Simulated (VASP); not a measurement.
LaB17N17 (a cell with a defect), 35 atoms in the cell. The cell holds a defect, 35 atoms: a = 7.465 Å, b = 7.465 Å, c = 6.495 Å, α = 90.00°, β = 90.00°, γ = 120.00°. 

| Quantity | Value |
| --- | --- |
| Program | VASP 6.6.1 |
| Task | single point |
| Functional | PBE |
| Potentials or basis | VASP PAW PBE potentials, release 64 (B, N, La) |
| Cutoff | 520 eV |
| k mesh | 1 × 1 × 1 |
| Occupations | fermi-dirac, width 0.01 eV |
| Spin | collinear spin |
| Fixed moment | 1 μB |
| Dipole correction | no |
| Further INCAR settings | LREAL = Auto; ALGO = Normal; EDIFF = 1e-06; NBANDS = 100 |

Potentials or basis: VASP PAW PBE potentials, release 64 (B, N, La).

Run with:

```bash
$ cat potpaw_PBE.64/B/POTCAR potpaw_PBE.64/N/POTCAR potpaw_PBE.64/La/POTCAR > POTCAR
$ mpirun -np 1 vasp_gam > vasp.out
```

Hardware: 1 thread of Intel Xeon 8481C, on a shared host.

**Question.** How long does it take, and how much memory?

**Answer.** Run time: 2.3 min on 1 thread of Intel Xeon 8481C (shared host), peak memory 0.5 GiB. Counts: scf iterations 17, k points 1.
